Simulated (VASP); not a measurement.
# Se (R-3m) in VASP: relaxation of shape and atoms at fixed volume with r2SCAN

Aim: the relaxation of shape and atoms at fixed volume of Se with r2SCAN.

All numbers are computed with VASP 6.6.1; they aren't measurements. Logs are shortened: lines on timing, memory, paths and dates and some standing lists are left out, and cuts for length are marked.

## Step 1: The cell of the first run

It takes space group R-3m (No. 166, trigonal). Conventional cell: a = 3.062 Å, b = 3.062 Å, c = 5.270 Å, α = 90.00°, β = 90.00°, γ = 120.00°. Within 3.3 Å of Se (site symmetry -3m) lie 12 Se at 2.49 to 3.06 Å.

## Step 2: Relaxation of shape and atoms at fixed volume, r2SCAN (14.26 Å³/atom)

The input, POSCAR:

```
Se
1.0
    1.5307948825      0.8838048375      1.7566745868
   -1.5307948825      0.8838048375      1.7566745868
    0.0000000000     -1.7676096750      1.7566745868
Se
1
Direct
    0.0000000000      0.0000000000      0.0000000000
```

The input, INCAR.step1:

```
SYSTEM = Se
PREC = Accurate ; ENCUT = 600
ISMEAR = 0 ; SIGMA = 0.05
LREAL = .False. ; LASPH = .True.
NELM = 100 ; GGA = PE
ALGO = Normal ; EDIFF = 1E-4
LWAVE = .True. ; LCHARG = .False.
```

The input, INCAR.step2:

```
SYSTEM = Se
PREC = Accurate ; ENCUT = 600
EDIFF = 1E-6 ; ISMEAR = 0
SIGMA = 0.05 ; LREAL = .False.
LASPH = .True. ; NELM = 100
ALGO = Normal ; ISIF = 4
LWAVE = .False. ; LCHARG = .False.
METAGGA = R2SCAN ; LMIXTAU = .True.
IBRION = 2 ; NSW = 60
EDIFFG = -0.01 ; ISTART = 1
```

The input, KPOINTS:

```
Automatic mesh
0
Gamma
  18 18 18
  0 0 0
```

Potentials or basis: VASP PAW PBE potentials, release 64 (Se).

The run is started by

```
> cat potpaw_PBE.64/Se/POTCAR > POTCAR
> cp INCAR.step1 INCAR
> mpirun -np 1 vasp_std > vasp.out
> cp INCAR.step2 INCAR
> mpirun -np 1 vasp_std > vasp.out
```

OUTCAR:

```text
SYSTEM = Se
   PREC = Accurate
   ENCUT = 600
   EDIFF = 1E-6
   ISMEAR = 0
   LREAL = .False.
   LASPH = .True.
   NELM = 100
   ISIF = 4
   METAGGA = R2SCAN
   IBRION = 2
   NSW = 60
   EDIFFG = -0.01
   ISTART = 1

 ion  position               nearest neighbor table
   1  0.000  0.000  0.000-

  LATTYP: Found a trigonal (rhomboedric) cell.
 ALAT       =     2.4920572961
 COS(alpha) =     0.2453458708

  Lattice vectors:

 A1 = (   1.5307948825,   0.8838048375,   1.7566745868)
 A2 = (  -1.5307948825,   0.8838048375,   1.7566745868)
 A3 = (   0.0000000000,  -1.7676096750,   1.7566745868)

Analysis of symmetry for initial positions (statically):
=====================================================================
 Subroutine PRICEL returns:
 Original cell was already a primitive cell.

 Routine SETGRP: Setting up the symmetry group for a
 trigonal (rhombohedral) supercell.

 Subroutine GETGRP returns: Found 12 space group operations
 (whereof 12 operations were pure point group operations)
 out of a pool of 12 trial point group operations.

The static configuration has the point symmetry D_3d.

Analysis of symmetry for dynamics (positions and initial velocities):
=====================================================================
 Subroutine PRICEL returns:
 Original cell was already a primitive cell.

 Routine SETGRP: Setting up the symmetry group for a
 trigonal (rhombohedral) supercell.

 Subroutine GETGRP returns: Found 12 space group operations
 (whereof 12 operations were pure point group operations)
 out of a pool of 12 trial point group operations.

The dynamic configuration has the point symmetry D_3d.

 Subroutine INISYM returns: Found 12 space group operations
 (whereof 12 operations are pure point group operations),
 and found     1 'primitive' translations

----------------------------------------------------------------------------------------

                                     Primitive cell

  volume of cell :      14.2599

  direct lattice vectors                    reciprocal lattice vectors
     1.530794882  0.883804838  1.756674587     0.326627692  0.188578586  0.189752465
    -1.530794882  0.883804838  1.756674587    -0.326627692  0.188578586  0.189752465
     0.000000000 -1.767609675  1.756674587     0.000000000 -0.377157172  0.189752465

  length of vectors
     2.492057296  2.492057296  2.492057296     0.422200818  0.422200818  0.422200818

  position of ions in fractional coordinates (direct lattice)
     0.000000000  0.000000000  0.000000000

  ion indices of the primitive-cell ions
   primitive index   ion index
                 1           1

----------------------------------------------------------------------------------------

 KPOINTS: Automatic mesh

Automatic generation of k-mesh.
 Grid dimensions read from file:
 generate k-points for:   18   18   18

 Generating k-lattice:

  Cartesian coordinates                     Fractional coordinates (reciprocal lattice)
     0.018145983  0.010476588  0.010541804     0.055555556  0.000000000  0.000000000
    -0.018145983  0.010476588  0.010541804     0.000000000  0.055555556  0.000000000
     0.000000000 -0.020953176  0.010541804     0.000000000  0.000000000  0.055555556

  Length of vectors
     0.023455601  0.023455601  0.023455601

  Shift w.r.t. Gamma in fractional coordinates (k-lattice)
     0.000000000  0.000000000  0.000000000

 Subroutine IBZKPT returns following result:
 ===========================================

 Found    580 irreducible k-points:

 Following reciprocal coordinates:
            Coordinates               Weight
  0.000000  0.000000  0.000000      1.000000
  0.055556 -0.000000  0.000000      6.000000
  0.111111 -0.000000  0.000000      6.000000
  0.166667  0.000000  0.000000      6.000000
  0.222222 -0.000000  0.000000      6.000000
  0.277778 -0.000000  0.000000      6.000000
[... 16 lines left out ...]
 -0.277778  0.055556  0.000000     12.000000
 -0.222222  0.055556  0.000000     12.000000
 [... further k-points ...]
   k-points           NKPTS =    580   k-points in BZ     NKDIM =    580   number of bands    NBANDS=      7
   number of dos      NEDOS =    301   number of ions     NIONS =      1
   total plane-waves  NPLWV =   8000
   dimension x,y,z NGX =    20 NGY =   20 NGZ =   20
   dimension x,y,z NGXF=    40 NGYF=   40 NGZF=   40
   ions per type =               1
   NGX,Y,Z   is equivalent  to a cutoff of  13.34, 13.34, 13.34 a.u.
   NGXF,Y,Z  is equivalent  to a cutoff of  26.68, 26.68, 26.68 a.u.
 SYSTEM =  Se
   PREC   = accura    normal or accurate (medium, high low for compatibility)
   ISTART =      1    job   : 0-new  1-cont  2-samecut
   ICHARG =      0    charge: 1-file 2-atom 10-const
   ISPIN  =      1    spin polarized calculation?
   LNONCOLLINEAR =      F non collinear calculations
   LSORBIT =      F    spin-orbit coupling
   LASPH  =      T    aspherical Exc in radial PAW
   ENCUT  =  600.0 eV  44.10 Ry    6.64 a.u.   4.98  4.98  4.98*2*pi/ulx,y,z
   NELM   =    100;   NELMIN=  2; NELMDL=  0     # of ELM steps
   EDIFF  = 0.1E-05   stopping-criterion for ELM
   LREAL  =      F    real-space projection
   EDIFFG = -.1E-01   stopping-criterion for IOM
   NSW    =     60    number of steps for IOM
   IBRION =      2    ionic relax: 0-MD 1-quasi-New 2-CG
   NFREE  =      1    steps in history (QN), initial steepest desc. (CG)
   ISIF   =      4    stress and relaxation
   ISYM   =      2    0-nonsym 1-usesym 2-fastsym
   POTIM  = 0.5000    time-step for ionic-motion
   TEBEG  =    0.0;   TEEND  =   0.0 temperature during run
   PSTRESS=    0.0 pullay stress
   NELECT =       6.0000    total number of electrons
   NUPDOWN=      -1.0000    fix difference up-down
   EMIN   =  10.00;   EMAX   =-10.00  energy-range for DOS
   EFERMI =   0.00;   METHOD = LEGACY
   ISMEAR =     0;   SIGMA  =   0.05  broadening in eV -4-tet -1-fermi 0-gaus
   EFERMI_NEDOS =   21; number of points for ismear=-14 and -15
   IALGO  =     38    algorithm
   IMIX   =      4    mixing-type and parameters
     AMIX     =   0.40;   BMIX     =  1.00
     AMIX_MAG =   1.60;   BMIX_MAG =  1.00
  volume/ion in A,a.u.               =      14.26        96.23
  Fermi-wavevector in a.u.,A,eV,Ry     =   1.226742  2.318206 20.475355  1.504896
  Thomas-Fermi vector in A             =   2.361732
   LORBIT       =      0    0 simple, 1 ext, 2 COOP (PROOUT), +10 PAW based schemes
   METAGGA = R2SCAN    functional components
   LHFCALC =     F    Hartree Fock is set to
   AEXX    =    0.0000 exact exchange contribution
   IVDW    =     0    specifies the selected vdW correction
   LEPSILON=     F    determine dielectric tensor
   LRPA    =     F    only Hartree local field effects (RPA)
 conjugate gradient relaxation of ions
 non-spin polarized calculation
 Gauss-broadening in eV      SIGMA  =   0.05
  energy-cutoff  :      600.00
  volume of cell :       14.26
 maximum number of plane-waves:       490
   NGX =  9   NGY =  9   NGZ =  9

--------------------------------------- Ionic step        1  -------------------------------------------

 number of electron       5.9999998 magnetization

 Free energy of the ion-electron system (eV)
  ---------------------------------------------------
  ext. energy  EPLUGINS =         0.00000000
  ---------------------------------------------------
  free energy    TOTEN  =       -12.78149638 eV

  energy without entropy =      -12.78112108  energy(sigma->0) =      -12.78130873

------------------------ aborting loop because EDIFF is reached ----------------------------------------

  FORCE on cell =-STRESS in cart. coord.  units (eV):
  Direction    XX          YY          ZZ          XY          YZ          ZX
  --------------------------------------------------------------------------------------
  -------------------------------------------------------------------------------------
  Total        6.2451201      6.2451201      6.7185937     -0.0000000      0.0000000      0.0000000
  in kB      701.6740805    701.6740805    754.8714730     -0.0000000      0.0000000      0.0000000
  external PRESSURE =     719.4065447 kB  Pullay stress =       0.0000000 kB

 VOLUME and BASIS-vectors are now :
 -----------------------------------------------------------------------------
  energy-cutoff  :      600.00
  volume of cell :       14.26
      direct lattice vectors                 reciprocal lattice vectors
     1.530794882  0.883804838  1.756674587     0.326627692  0.188578586  0.189752465
    -1.530794882  0.883804838  1.756674587    -0.326627692  0.188578586  0.189752465
     0.000000000 -1.767609675  1.756674587     0.000000000 -0.377157172  0.189752465
[... 106 lines left out ...]
 POSITION                                       TOTAL-FORCE (eV/Angst)
 -----------------------------------------------------------------------------------
      1.50483      0.86881      1.81783         0.000000     -0.000000     -0.000000
 -----------------------------------------------------------------------------------
    total drift:                                0.000000      0.000000     -0.000000

  FREE ENERGIE OF THE ION-ELECTRON SYSTEM (eV)
  ---------------------------------------------------
  free  energy   TOTEN  =       -12.7839153423 eV

  energy  without entropy=      -12.7834280857  energy(sigma->0) =      -12.78367171

--------------------------------------- Ionic step        5  -------------------------------------------

 number of electron       5.9999999 magnetization

 Free energy of the ion-electron system (eV)
  ---------------------------------------------------
  ext. energy  EPLUGINS =         0.00000000
  ---------------------------------------------------
  free energy    TOTEN  =       -12.78604958 eV

  energy without entropy =      -12.78562710  energy(sigma->0) =      -12.78583834

 E-fermi :  10.7203     XC(G=0): -12.8637

 val. band max:       10.7190233478   @ k =   0.3333   0.2222   0.0556
 cond. band min:      10.7358311070   @ k =  -0.3333   0.3889   0.1667
 fundamental gap:      0.0168077592
 Fermi energy:        10.7203257681

 k-point     1 :       0.0000    0.0000    0.0000
  band No.  band energies     occupation
      1     -10.7314      2.00000
      2      13.8254      0.00000
      3      13.8254      0.00000
      4      16.5867      0.00000
      5      20.1000      0.00000
      6      20.1000      0.00000
      7      24.4086      0.00000

 k-point     2 :       0.0556   -0.0000    0.0000
  band No.  band energies     occupation
      1     -10.6506      2.00000
      2      13.1122      0.00000
      3      13.8302      0.00000
      4      16.1338      0.00000
      5      20.2085      0.00000
      6      21.1005      0.00000
      7      24.7438      0.00000
[... 201 lines left out ...]
 k-point    23 :      -0.2778    0.0556    0.0000
  band No.  band energies     occupation
      1      -8.5340      2.00000
      2       4.3800      2.00000
      3      12.8750      0.00000
      4      15.4969      0.00000
      5      22.2361      0.00000
      6      25.5622      0.00000
      7      26.9021      0.00000

 k-point    24 :      -0.2222    0.0556    0.0000
  band No.  band energies     occupation
      1      -9.2517      2.00000
      2       6.4765      2.00000
      3      12.7412      0.00000
      4      15.4197      0.00000
      5      22.0625      0.00000
      6      25.4975      0.00000
      7      26.9830      0.00000

 [... further k-points ...]

------------------------ aborting loop because EDIFF is reached ----------------------------------------

  FORCE on cell =-STRESS in cart. coord.  units (eV):
  Direction    XX          YY          ZZ          XY          YZ          ZX
  --------------------------------------------------------------------------------------
  -------------------------------------------------------------------------------------
  Total        6.1992519      6.1992519      6.1908284     -0.0000000      0.0000000     -0.0000000
  in kB      696.5205323    696.5205323    695.5740970     -0.0000000      0.0000000     -0.0000000
  external PRESSURE =     696.2050539 kB  Pullay stress =       0.0000000 kB

 VOLUME and BASIS-vectors are now :
 -----------------------------------------------------------------------------
  energy-cutoff  :      600.00
  volume of cell :       14.26
      direct lattice vectors                 reciprocal lattice vectors
     1.513196832  0.873644598  1.797771433     0.330426280  0.190771702  0.185414746
    -1.513196832  0.873644598  1.797771433    -0.330426280  0.190771702  0.185414746
     0.000000000 -1.747289197  1.797771433     0.000000000 -0.381543403  0.185414746

 POSITION                                       TOTAL-FORCE (eV/Angst)
 -----------------------------------------------------------------------------------
     -0.00000      0.00000      0.00000         0.000000     -0.000000      0.000000
 -----------------------------------------------------------------------------------
    total drift:                               -0.000000     -0.000000      0.000000

  FREE ENERGIE OF THE ION-ELECTRON SYSTEM (eV)
  ---------------------------------------------------
  free  energy   TOTEN  =       -12.7860495781 eV

  energy  without entropy=      -12.7856270978  energy(sigma->0) =      -12.78583834

 reached required accuracy - stopping structural energy minimisation
```

Run time: 4.4 min. Hardware: 1 thread of Intel Xeon 6975P-C (Granite Rapids), shared host; peak memory 0.18 GiB.

Results:

```
Free energy               : -12.7860 eV
Energy gained by relaxing : 4.6 meV/atom
Ionic steps               : 5
Pressure after relaxing   : 69.6 GPa
Band gap on the k mesh    : zero (bands 3 and 4 overlap by 8.40 eV)
```

Step by step:
```csv
step,energy change (eV),largest force (eV/Å),pressure (GPa),volume (Å³)
1,0.0000,0.0000,71.94,14.26
2,-0.0039,0.0000,70.49,14.26
3,-0.0045,0.0000,69.77,14.26
4,-0.0024,0.0000,68.57,14.26
5,-0.0046,0.0000,69.62,14.26
```

Final structure:
```xyz
1
Lattice="1.5132 0.8736 1.7978 -1.5132 0.8736 1.7978 0.0000 -1.7473 1.7978" Properties=species:S:1:pos:R:3 pbc="T T T"
Se    0.0000    0.0000    0.0000
```

Levels at points of the mesh, in eV from the Fermi level:
| k point | band 1 | band 2 | band 3 | band 4 | band 5 | band 6 | band 7 |
| --- | --- | --- | --- | --- | --- | --- | --- |
| (0.00, 0.00, 0.00) | -21.45 | 3.11 | 3.11 | 5.87 | 9.38 | 9.38 | 13.69 |
| (0.50, 0.00, 0.00) | -16.70 | -11.43 | 3.96 | 5.28 | 9.99 | 12.66 | 19.86 |
| (0.50, 0.50, 0.00) | -12.72 | -9.69 | -5.29 | 1.94 | 3.68 | 9.47 | 23.38 |
| (0.50, 0.50, 0.50) | -10.46 | -9.42 | -1.69 | -1.69 | 5.45 | 7.96 | 7.96 |

Caveat: the PAW data sets were made with another functional, which shifts forces and pressure a little.
